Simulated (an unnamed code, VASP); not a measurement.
## One calculation of BaLi7F9, two programs

File INCAR:

```
SYSTEM = BaLi7F9
  ALGO = Normal
  EDIFF = 1E-6
  ENCUT = 520
  GGA = PE
  ISIF = 2
  ISMEAR = 0
  LASPH = .TRUE.
  LCHARG = .FALSE.
  LREAL = Auto
  LWAVE = .FALSE.
  NBANDS = 61
  NELM = 100
  PREC = Accurate
  SIGMA = 0.02
```

The input KPOINTS:

```
k-points
0
G
  3 3 4
  0 0 0
```

File POSCAR:

```
BaLi7F9
1.0
    6.7156490000     -0.1219470000     -0.4663580000
   -0.1152270000      5.8243560000     -0.0611500000
   -0.4679200000     -0.0608880000      5.4221780000
Ba F Li
1 9 7
Direct
    0.7800062363      0.0315742205      0.6535301470
    0.6610394216      0.6062764803      0.4146358914
    0.0177866431      0.3817423395      0.5109385641
    0.2545045533      0.5612652103      0.1740342468
    0.8581178882      0.6376787188      0.9273402682
    0.4339624965      0.8049156704      0.7497648503
    0.4322520739      0.0989264086      0.3075090577
    0.5324709399      0.2907160816      0.8809112533
    0.0946624736      0.1601989023      0.9591552191
    0.0518595492      0.9023292209      0.4072996730
    0.1515128640      0.2011010350      0.3078520551
    0.9277172060      0.6179081359      0.2842648529
    0.6044161717      0.5605457787      0.7476199241
    0.4916788002      0.4143758257      0.1938200811
    0.0923690397      0.4810438839      0.8605272762
    0.3513475177      0.0423068906      0.9417865909
    0.3137304521      0.8015890052      0.4089445208
```

Input for the unnamed code:

```yaml
crystal:
  lattice:
    - [6.715649, -0.121947, -0.466358]
    - [-0.115227, 5.824356, -0.06115]
    - [-0.46792, -0.060888, 5.422178]
  atoms:
    - { symbol: Ba, position: [0.7800062363, 0.0315742205, 0.653530147] }
    - { symbol: F, position: [0.6610394216, 0.6062764803, 0.4146358914] }
    - { symbol: F, position: [0.0177866431, 0.3817423395, 0.5109385641] }
    - { symbol: F, position: [0.2545045533, 0.5612652103, 0.1740342468] }
    - { symbol: F, position: [0.8581178882, 0.6376787188, 0.9273402682] }
    - { symbol: F, position: [0.4339624965, 0.8049156704, 0.7497648503] }
    - { symbol: F, position: [0.4322520739, 0.0989264086, 0.3075090577] }
    - { symbol: F, position: [0.5324709399, 0.2907160816, 0.8809112533] }
    - { symbol: F, position: [0.0946624736, 0.1601989023, 0.9591552191] }
    - { symbol: F, position: [0.0518595492, 0.9023292209, 0.407299673] }
    - { symbol: Li, position: [0.151512864, 0.201101035, 0.3078520551] }
    - { symbol: Li, position: [0.927717206, 0.6179081359, 0.2842648529] }
    - { symbol: Li, position: [0.6044161717, 0.5605457787, 0.7476199241] }
    - { symbol: Li, position: [0.4916788002, 0.4143758257, 0.1938200811] }
    - { symbol: Li, position: [0.0923690397, 0.4810438839, 0.8605272762] }
    - { symbol: Li, position: [0.3513475177, 0.0423068906, 0.9417865909] }
    - { symbol: Li, position: [0.3137304521, 0.8015890052, 0.4089445208] }
basis:
  ecutwfc: 420
kpoints:
  mp_grid: { grid: [3, 3, 4] }
hamiltonian:
  xc: pbe
scf:
  occupations: { method: gaussian, width: 0.02 }
  n_extra_bands: 8
output:
  forces: true
  stress: true
  eigenvalues: true
  populations: true
  dos:
    method: { smearing: { sigma: 0.1, scheme: gaussian } }
    projected: true
    de: 0.02
  write_density: true
  write_potential: true
  elf: true
  volumetric_format: npy
```

Alike in both runs: task single point; functional PBE; k mesh 3 × 3 × 4; occupations gaussian, width 0.02 eV; no spin polarisation.

|  | VASP | unnamed code |
| --- | --- | --- |
| version | VASP 6.6.1 | unnamed code |
| potentials or method | VASP PAW PBE potentials, release 64 (Ba_sv, F, Li_sv) | scalar-relativistic, plane waves, PAW |
| plane-wave cutoff (eV) | 520 | 420 |
| valence electrons in the cell | 94 | 94 |

|  | VASP | unnamed code | unnamed code less VASP |
| --- | --- | --- | --- |
| gap on the k mesh at the Fermi level (eV) | 6.52 | 6.54 | +0.028 |
| least direct gap on the mesh (eV) | 6.52 | 6.54 | +0.028 |
| rms of the force components (eV/Å) | 0.029 | 0.005 | -0.0235 |

Atom by atom the forces differ by 0.027 eV/Å (rms over components). With one functional, cell and mesh, what is left measures potentials, basis and numerics.

Neither program's run includes spin-orbit coupling. Noted on VASP's run: the cutoff is under 1.25 times that of the potentials, so the pressure is a little rough.

How long it took:

- unnamed code: 19 s of wall time on 2 threads of an Arm Neoverse V1, started by `dft run input.yaml --threads 2 --pin off --max-ram 5120MiB --backend cpu --events-out ev --progress --plain --runs-dir out`.

Each run was timed once on a shared host, so it is rough. A time includes anything else that the run computed. The unnamed code was a development build. These times show the scale of the cost.
